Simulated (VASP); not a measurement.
# RuF2 in VASP: notebook

Aim: see how the results for RuF2 move with the level of theory and the settings. Levels: LDA, PBEsol, PBE. Tasks: single point.

All numbers are computed with VASP 6.6.1; they aren't measurements. Logs are shortened: lines on timing, memory, paths and dates and some standing lists are left out, and cuts for length are marked.

### 1 The cell of the first run

The cell holds a slab with vacuum, 3 atoms: a = 3.181 Å, b = 3.181 Å, c = 28.418 Å, α = 90.00°, β = 90.00°, γ = 120.00°.

### 2 Single point, LDA

Input file INCAR:

```
PREC = Accurate ; ENCUT = 520
EDIFF = 1E-7 ; ISMEAR = -1
SIGMA = 0.02 ; LREAL = False
LASPH = True ; NELM = 60
ALGO = Normal ; ISIF = 2
LWAVE = False ; LCHARG = True
LDIPOL = True ; IDIPOL = 3
DIPOL = 0.5 0.5 0.317 ; LELF = True
LVHAR = True ; LVACPOTAV = True
NBANDS = 21
```

Input file KPOINTS:

```
Automatic mesh
0
Gamma
  12 12 1
```

Input file POSCAR:

```
RuF2
1.0
    3.1807077996      0.0000000000      0.0000000000
   -1.5903538998      2.7545737564      0.0000000000
    0.0000000000      0.0000000000     28.4175832864
Ru F
1 2
Direct
    0.0000000000      0.0000000000      0.3167053267
    0.3333333333      0.6666666667      0.3498672882
    0.6666666667      0.3333333333      0.2835433652
```

Potentials or basis: VASP PAW LDA potentials, release 64 (Ru_pv, F).

Command:

```
cat potpaw_LDA.64/Ru_pv/POTCAR potpaw_LDA.64/F/POTCAR > POTCAR
mpirun -np 1 vasp_std > vasp.out
```

OUTCAR:

```text
PREC = Accurate
   ENCUT = 520
   EDIFF = 1E-7
   ISMEAR = -1
   LREAL = False
   LASPH = True
   NELM = 60
   ISIF = 2

 ion  position               nearest neighbor table
   1  0.000  0.000  0.317-   2 2.06   3 2.06   2 2.06   3 2.06   3 2.06   2 2.06
   2  0.333  0.667  0.350-   1 2.06   1 2.06   1 2.06
   3  0.667  0.333  0.284-   1 2.06   1 2.06   1 2.06

  LATTYP: Found a hexagonal cell.
 ALAT       =     3.1807077996
 C/A-ratio  =     8.9343583494

  Lattice vectors:

 A1 = (   3.1807077996,   0.0000000000,   0.0000000000)
 A2 = (  -1.5903538998,   2.7545737564,   0.0000000000)
 A3 = (   0.0000000000,   0.0000000000,  28.4175832864)

Analysis of symmetry for initial positions (statically):
=====================================================================
 Subroutine PRICEL returns:
 Original cell was already a primitive cell.

 Routine SETGRP: Setting up the symmetry group for a
 hexagonal supercell.

 Subroutine GETGRP returns: Found 12 space group operations
 (whereof  6 operations were pure point group operations)
 out of a pool of 24 trial point group operations.

The static configuration has the point symmetry C_3v.
 The point group associated with its full space group is D_3d.

Analysis of symmetry for dynamics (positions and initial velocities):
=====================================================================
 Subroutine PRICEL returns:
 Original cell was already a primitive cell.

 Routine SETGRP: Setting up the symmetry group for a
 hexagonal supercell.

 Subroutine GETGRP returns: Found 12 space group operations
 (whereof  6 operations were pure point group operations)
 out of a pool of 24 trial point group operations.

The dynamic configuration has the point symmetry C_3v.
 The point group associated with its full space group is D_3d.

 Subroutine INISYM returns: Found 12 space group operations
 (whereof  6 operations are pure point group operations),
 and found     1 'primitive' translations

----------------------------------------------------------------------------------------

                                     Primitive cell

  volume of cell :     248.9805

  direct lattice vectors                    reciprocal lattice vectors
     3.180707800  0.000000000  0.000000000     0.314395431  0.181516287  0.000000000
    -1.590353900  2.754573756  0.000000000     0.000000000  0.363032574  0.000000000
     0.000000000  0.000000000 28.417583286     0.000000000  0.000000000  0.035189481

  length of vectors
     3.180707800  3.180707800 28.417583286     0.363032574  0.363032574  0.035189481

  position of ions in fractional coordinates (direct lattice)
     0.000000000  0.000000000  0.316705327
     0.333333333  0.666666667  0.349867288
     0.666666667  0.333333333  0.283543365

  ion indices of the primitive-cell ions
   primitive index   ion index
                 1           1
                 2           2
                 3           3

----------------------------------------------------------------------------------------

 KPOINTS: Automatic mesh

Automatic generation of k-mesh.
 Grid dimensions read from file:
 generate k-points for:   12   12    1

 Generating k-lattice:

  Cartesian coordinates                     Fractional coordinates (reciprocal lattice)
     0.026199619  0.015126357  0.000000000     0.083333333  0.000000000  0.000000000
     0.000000000  0.030252714  0.000000000     0.000000000  0.083333333  0.000000000
     0.000000000  0.000000000  0.035189481     0.000000000  0.000000000  1.000000000

  Length of vectors
     0.030252714  0.030252714  0.035189481

  Shift w.r.t. Gamma in fractional coordinates (k-lattice)
     0.000000000  0.000000000  0.000000000

 Subroutine IBZKPT returns following result:
 ===========================================

 Found     19 irreducible k-points:

 Following reciprocal coordinates:
            Coordinates               Weight
  0.000000  0.000000  0.000000      1.000000
  0.083333  0.000000  0.000000      6.000000
  0.166667 -0.000000  0.000000      6.000000
  0.250000  0.000000  0.000000      6.000000
  0.333333  0.000000  0.000000      6.000000
  0.416667  0.000000  0.000000      6.000000
[... 11 lines left out ...]
  0.333333  0.250000  0.000000     12.000000
  0.333333  0.333333  0.000000      2.000000
   k-points           NKPTS =     19   k-points in BZ     NKDIM =     19   number of bands    NBANDS=     21
   number of dos      NEDOS =    301   number of ions     NIONS =      3
   total plane-waves  NPLWV = 124416
   dimension x,y,z NGX =    24 NGY =   24 NGZ =  216
   dimension x,y,z NGXF=    48 NGYF=   48 NGZF=  432
   ions per type =               1   2
   NGX,Y,Z   is equivalent  to a cutoff of  12.54, 12.54, 12.64 a.u.
   NGXF,Y,Z  is equivalent  to a cutoff of  25.09, 25.09, 25.27 a.u.
 SYSTEM =  unknown system
   PREC   = accura    normal or accurate (medium, high low for compatibility)
   ISTART =      0    job   : 0-new  1-cont  2-samecut
   ICHARG =      2    charge: 1-file 2-atom 10-const
   ISPIN  =      1    spin polarized calculation?
   LNONCOLLINEAR =      F non collinear calculations
   LSORBIT =      F    spin-orbit coupling
   LASPH  =      T    aspherical Exc in radial PAW
   ENCUT  =  520.0 eV  38.22 Ry    6.18 a.u.   5.91  5.91 52.84*2*pi/ulx,y,z
   NELM   =     60;   NELMIN=  2; NELMDL= -5     # of ELM steps
   EDIFF  = 0.1E-06   stopping-criterion for ELM
   LREAL  =      F    real-space projection
   EDIFFG = 0.1E-05   stopping-criterion for IOM
   NSW    =      0    number of steps for IOM
   IBRION =     -1    ionic relax: 0-MD 1-quasi-New 2-CG
   NFREE  =      0    steps in history (QN), initial steepest desc. (CG)
   ISIF   =      2    stress and relaxation
   ISYM   =      2    0-nonsym 1-usesym 2-fastsym
   POTIM  = 0.5000    time-step for ionic-motion
   TEBEG  =    0.0;   TEEND  =   0.0 temperature during run
   PSTRESS=    0.0 pullay stress
   NELECT =      28.0000    total number of electrons
   NUPDOWN=      -1.0000    fix difference up-down
   EMIN   =  10.00;   EMAX   =-10.00  energy-range for DOS
   EFERMI =   0.00;   METHOD = LEGACY
   ISMEAR =    -1;   SIGMA  =   0.02  broadening in eV -4-tet -1-fermi 0-gaus
   EFERMI_NEDOS =   21; number of points for ismear=-14 and -15
   IALGO  =     38    algorithm
[... 19 lines left out ...]

 dipolmoment           0.000000      0.000000      0.000000 electrons x Angstroem

 number of electron      28.0000007 magnetization

 dipolmoment           0.000000      0.000000     -0.000000 electrons x Angstroem

 Free energy of the ion-electron system (eV)
  ---------------------------------------------------
  ext. energy  EPLUGINS =         0.00000000
  ---------------------------------------------------
  free energy    TOTEN  =       -17.53057125 eV

  energy without entropy =      -17.53057125  energy(sigma->0) =      -17.53057125

 E-fermi :  -3.1453     XC(G=0):  -1.9825

 val. band max:       -3.4934739276   @ k =   0.0000   0.0000   0.0000
 cond. band min:      -2.7703911554   @ k =   0.4167   0.0000   0.0000
 fundamental gap:      0.7230827722
 Fermi energy:        -3.1452756570

 k-point     1 :       0.0000    0.0000    0.0000
  band No.  band energies     occupation
      1     -46.0770      2.00000
      2     -46.0770      2.00000
      3     -45.7262      2.00000
      4     -29.4511      2.00000
      5     -28.5568      2.00000
      6     -12.5279      2.00000
[... 13 lines left out ...]
     20       1.8084      0.00000
     21       1.8555      0.00000

 k-point     2 :       0.0833    0.0000    0.0000
  band No.  band energies     occupation
      1     -46.0929      2.00000
      2     -46.0801      2.00000
      3     -45.7230      2.00000
      4     -29.4090      2.00000
      5     -28.5814      2.00000
      6     -12.5045      2.00000
[... 13 lines left out ...]
     20       1.9529      0.00000
     21       1.9946      0.00000

 k-point     3 :       0.1667   -0.0000    0.0000
  band No.  band energies     occupation
      1     -46.1362      2.00000
      2     -46.0886      2.00000
      3     -45.7142      2.00000
      4     -29.2953      2.00000
      5     -28.6463      2.00000
      6     -12.4280      2.00000
[... 13 lines left out ...]
     20       2.3771      0.00000
     21       2.4116      0.00000

 k-point     4 :       0.2500    0.0000    0.0000
  band No.  band energies     occupation
      1     -46.1948      2.00000
      2     -46.1002      2.00000
      3     -45.7020      2.00000
      4     -29.1467      2.00000
      5     -28.7260      2.00000
      6     -12.3232      2.00000
[... 13 lines left out ...]
     20       3.0677      0.00000
     21       3.1032      0.00000

 k-point     5 :       0.3333    0.0000    0.0000
  band No.  band energies     occupation
      1     -46.2526      2.00000
      2     -46.1117      2.00000
      3     -45.6898      2.00000
      4     -29.0299      2.00000
      5     -28.7713      2.00000
      6     -12.4153      2.00000
[... 13 lines left out ...]
     20       4.0216      0.00000
     21       4.0569      0.00000

 k-point     6 :       0.4167    0.0000    0.0000
  band No.  band energies     occupation
      1     -46.2945      2.00000
      2     -46.1202      2.00000
      3     -45.6809      2.00000
      4     -29.0070      2.00000
      5     -28.7400      2.00000
      6     -12.6460      2.00000
[... 13 lines left out ...]
     20       5.2148      0.00000
     21       5.2344      0.00000

 k-point     7 :       0.5000    0.0000    0.0000
  band No.  band energies     occupation
      1     -46.3098      2.00000
      2     -46.1233      2.00000
      3     -45.6776      2.00000
      4     -29.0142      2.00000
      5     -28.7126      2.00000
      6     -12.7429      2.00000
[... 13 lines left out ...]
     20       5.6903      0.00000
     21       6.4475      0.00000
[... 171 lines left out ...]
      1     -46.2785      2.00000
      2     -46.1552      2.00000
      3     -45.6778      2.00000
      4     -28.9389      2.00000
      5     -28.7882      2.00000
      6     -12.4069      2.00000
[... 13 lines left out ...]
     20       5.6377      0.00000
     21       5.6629      0.00000

 k-point    16 :       0.4167    0.1667    0.0000
  band No.  band energies     occupation
      1     -46.2884      2.00000
      2     -46.1613      2.00000
      3     -45.6749      2.00000
      4     -28.9503      2.00000
      5     -28.7591      2.00000
      6     -12.4796      2.00000
[... 13 lines left out ...]
     20       6.0157      0.00000
     21       6.8669      0.00000

 k-point    17 :       0.2500    0.2500    0.0000
  band No.  band energies     occupation
      1     -46.2636      2.00000
      2     -46.1705      2.00000
      3     -45.6778      2.00000
      4     -28.8643      2.00000
      5     -28.8628      2.00000
      6     -12.2309      2.00000
[... 13 lines left out ...]
     20       5.5104      0.00000
     21       5.5575      0.00000

 k-point    18 :       0.3333    0.2500    0.0000
  band No.  band energies     occupation
      1     -46.2647      2.00000
      2     -46.1947      2.00000
      3     -45.6734      2.00000
      4     -28.8888      2.00000
      5     -28.8105      2.00000
      6     -12.2149      2.00000
[... 13 lines left out ...]
     20       6.4926      0.00000
     21       6.6264      0.00000

 k-point    19 :       0.3333    0.3333    0.0000
  band No.  band energies     occupation
      1     -46.2344      2.00000
      2     -46.2344      2.00000
      3     -45.6718      2.00000
      4     -28.8446      2.00000
      5     -28.8445      2.00000
      6     -11.9729      2.00000
[... 13 lines left out ...]
     20       5.8603      0.00000
     21       7.5502      0.00000

------------------------ aborting loop because EDIFF is reached ----------------------------------------

 vacuum level on the upper side and lower side of the slab       (xc-potential included)        -0.077        -0.077

  FORCE on cell =-STRESS in cart. coord.  units (eV):
  Direction    XX          YY          ZZ          XY          YZ          ZX
  --------------------------------------------------------------------------------------
  -------------------------------------------------------------------------------------
  Total        0.2050701      0.2050701      0.0119139     -0.0000000      0.0000000      0.0000000
  in kB        1.3196164      1.3196164      0.0766651     -0.0000000      0.0000000      0.0000000
  external PRESSURE =       0.9052993 kB  Pullay stress =       0.0000000 kB

 VOLUME and BASIS-vectors are now :
 -----------------------------------------------------------------------------
  energy-cutoff  :      520.00
  volume of cell :      248.98
      direct lattice vectors                 reciprocal lattice vectors
     3.180707800  0.000000000  0.000000000     0.314395431  0.181516287  0.000000000
    -1.590353900  2.754573756  0.000000000     0.000000000  0.363032574  0.000000000
     0.000000000  0.000000000 28.417583286     0.000000000  0.000000000  0.035189481

 POSITION                                       TOTAL-FORCE (eV/Angst)
 -----------------------------------------------------------------------------------
      0.00000      0.00000      9.00000        -0.000000      0.000000     -0.000000
     -0.00000      1.83638      9.94238        -0.000000      0.000000      0.059549
      1.59035      0.91819      8.05762         0.000000     -0.000000     -0.059549
 -----------------------------------------------------------------------------------
    total drift:                                0.000000      0.000000     -0.000036

  FREE ENERGIE OF THE ION-ELECTRON SYSTEM (eV)
  ---------------------------------------------------
  free  energy   TOTEN  =       -17.5305712520 eV

  energy  without entropy=      -17.5305712509  energy(sigma->0) =      -17.53057125

 vacuum level on the upper side and lower side of the slab         1.549         1.549
```

It took 4.9 min on 1 thread of Oxide Virtual Turin-like, shared host; peak memory 0.27 GiB.

What came out:

* Free energy: -17.5306 eV
* Largest force: 0.060 eV/Å
* Band gap on the k mesh: 0.72 eV (least direct gap 1.06 eV)
* Ionisation potential of the upper face: 5.04 eV

Forces in eV/Å, atoms in the order of the input:
```
Ru   0.000  0.000  0.000
F    0.000  0.000  0.060
F    0.000  0.000 -0.060
```

### 3 Single point, PBEsol

This run uses another cell than the first one.

Input file INCAR:

```
SYSTEM = RuF2
  PREC = Accurate
  ENCUT = 520
  EDIFF = 1E-6
  ISMEAR = -1
  SIGMA = 0.02
  LREAL = .FALSE.
  LASPH = .TRUE.
  NELM = 80
  ALGO = Normal
  ISIF = 2
  LWAVE = .FALSE.
  LCHARG = .FALSE.
  LDIPOL = .TRUE.
  IDIPOL = 3
  DIPOL = 0.5 0.5 0.317
  GGA = PS
  NBANDS = 21
```

Input file KPOINTS:

```
Automatic mesh
0
G
  12 12 1
  0 0 0
```

Input file POSCAR:

```
RuF2
1.0
    3.2059058953      0.0000000000      0.0000000000
   -1.6029529477      2.7763959474      0.0000000000
    0.0000000000      0.0000000000     28.4175832864
Ru F
1 2
Direct
    0.0000000000      0.0000000000      0.3167053267
    0.3333333333      0.6666666667      0.3509683581
    0.6666666667      0.3333333333      0.2824422954
```

Potentials or basis: VASP PAW PBE potentials, release 64 (Ru_pv, F).

Command:

```
cat potpaw_PBE.64/Ru_pv/POTCAR potpaw_PBE.64/F/POTCAR > POTCAR
mpirun -np 1 vasp_std > vasp.out
```

Run time: 4.4 min. Hardware: 1 thread of Oxide Virtual Turin-like, shared host; peak memory 0.34 GiB.

It converged, with:

| Property | Result |
| --- | --- |
| Free energy | -16.3013 eV |
| Largest force | 0.035 eV/Å |
| Band gap on the k mesh | 0.78 eV (least direct gap 1.02 eV) |

Forces in eV/Å, atoms in the order of the input:
```
Ru   0.000  0.000  0.000
F    0.000  0.000  0.035
F    0.000  0.000 -0.035
```

Levels at points of the mesh, in eV from the valence-band top:
| k point | band 10 | band 11 | band 12 | band 13 | band 14 | band 15 | band 16 | band 17 | band 18 | band 19 |
| --- | --- | --- | --- | --- | --- | --- | --- | --- | --- | --- |
| (0.00, 0.00, 0.00) | -6.37 | -6.17 | -1.07 | -1.07 | 0.00 | 1.68 | 1.68 | 2.27 | 4.17 | 4.91 |
| (0.50, 0.00, 0.00) | -6.83 | -6.32 | -1.07 | -0.42 | -0.23 | 0.79 | 1.71 | 7.24 | 8.19 | 8.20 |

Caveat: the PAW data sets were made with another functional, which shifts forces and pressure a little.

### 4 Single point, PBE

This run uses another cell than the first one.

Input file INCAR:

```
SYSTEM = RuF2
PREC = Accurate ; ENCUT = 520
EDIFF = 1E-6 ; ISMEAR = -1
SIGMA = 0.02 ; LREAL = .FALSE.
LASPH = .TRUE. ; NELM = 100
ALGO = Normal ; ISIF = 2
LWAVE = .FALSE. ; LCHARG = .FALSE.
LDIPOL = .TRUE. ; IDIPOL = 3
DIPOL = 0.5 0.5 0.317 ; GGA = PE
NBANDS = 21
```

Input file KPOINTS:

```
regular mesh
0
G
  12 12 1
  0 0 0
```

Input file POSCAR:

```
RuF2
1.0
    3.2271192461      0.0000000000      0.0000000000
   -1.6135596231      2.7947672482      0.0000000000
    0.0000000000      0.0000000000     28.4175832864
Ru F
1 2
Direct
    0.0000000000      0.0000000000      0.3167053267
    0.3333333333      0.6666666667      0.3516363964
    0.6666666667      0.3333333333      0.2817742571
```

Command:

```
cat potpaw_PBE.64/Ru_pv/POTCAR potpaw_PBE.64/F/POTCAR > POTCAR
mpirun -np 1 vasp_std > vasp.out
```

Run time: 4.2 min. Hardware: 1 thread of Oxide Virtual Turin-like, shared host; peak memory 0.34 GiB.

Results (log left out):

* Free energy: -15.3304 eV
* Largest force: 0.183 eV/Å
* Band gap on the k mesh: 0.87 eV (least direct gap 1.06 eV)

Forces in eV/Å, atoms in the order of the input:
```
Ru   0.000  0.000  0.000
F    0.000  0.000  0.183
F    0.000  0.000 -0.183
```

Levels at points of the mesh, in eV from the valence-band top:
```csv
k point,band 12,band 13,band 14,band 15,band 16,band 17
"(0.00, 0.00, 0.00)",-0.98,-0.98,0.00,1.70,1.70,2.33
"(0.50, 0.00, 0.00)",-1.02,-0.36,-0.19,0.87,1.75,7.34
```

### 5 Single point, LDA

This run uses another cell than the first one.

Input file INCAR:

```
SYSTEM = RuF2
ALGO = Normal
DIPOL = 0.5 0.5 0.317
EDIFF = 1E-6
ENCUT = 520
GGA = CA
IDIPOL = 3
ISIF = 2
ISMEAR = 0
LASPH = .True.
LCHARG = .True.
LDIPOL = .True.
LELF = .True.
LREAL = .False.
LVACPOTAV = .True.
LVHAR = .True.
LWAVE = .False.
NBANDS = 21
NELM = 100
PREC = Accurate
SIGMA = 0.01
```

Input file KPOINTS:

```
k-points
0
Gamma
  12 12 1
  0 0 0
```

POSCAR is that of step 4.

Potentials or basis: VASP PAW LDA potentials, release 64 (Ru_pv, F).

Command:

```
cat potpaw_LDA.64/Ru_pv/POTCAR potpaw_LDA.64/F/POTCAR > POTCAR
mpirun -np 1 vasp_std > vasp.out
```

It took 4.2 min on 1 thread of Oxide Virtual Turin-like, shared host; peak memory 0.28 GiB.

The run converged. Its results:

- Free energy: -17.4695 eV
- Largest force: 0.663 eV/Å
- Band gap on the k mesh: 0.67 eV (least direct gap 0.85 eV)
- Ionisation potential of the upper face: 5.37 eV

Forces on the atoms (eV/Å):
```
Ru   0.000  0.000  0.000
F    0.000  0.000 -0.663
F    0.000  0.000  0.663
```

Levels at points of the mesh, in eV from the valence-band top:
```tsv
k point	band 11	band 12	band 13	band 14	band 15	band 16	band 17	band 18
(0.00, 0.00, 0.00)	-6.04	-1.00	-1.00	0.00	1.50	1.50	2.17	4.31
(0.50, 0.00, 0.00)	-6.20	-1.06	-0.35	-0.17	0.68	1.55	7.09	8.02
```

### 6 The runs side by side

```csv
level,potentials or basis,cell,smearing,gap on the mesh (eV),largest force (eV/Å)
LDA,"VASP PAW LDA potentials, release 64 (Ru_pv, F)","a = 3.181, b = 3.181, c = 28.418 Å, angles 90.0, 90.0, 120.0°, 3 atoms, atomic positions A",fermi-dirac 0.02 eV,0.72,0.06
PBEsol,"VASP PAW PBE potentials, release 64 (Ru_pv, F)","a = 3.206, b = 3.206, c = 28.418 Å, angles 90.0, 90.0, 120.0°, 3 atoms, atomic positions B",fermi-dirac 0.02 eV,0.78,0.04
PBE,"VASP PAW PBE potentials, release 64 (Ru_pv, F)","a = 3.227, b = 3.227, c = 28.418 Å, angles 90.0, 90.0, 120.0°, 3 atoms, atomic positions C",fermi-dirac 0.02 eV,0.87,0.18
LDA,"VASP PAW LDA potentials, release 64 (Ru_pv, F)","a = 3.227, b = 3.227, c = 28.418 Å, angles 90.0, 90.0, 120.0°, 3 atoms, atomic positions C",gaussian 0.01 eV,0.67,0.66
```

Alike in all rows: task single point; no spin polarisation; k mesh 12 × 12 × 1; cutoff (eV) 520.

Caveats: the PAW data sets were made with another functional, which shifts forces and pressure a little (at least some runs).

Absolute energies hang on the potentials; compare differences alone.
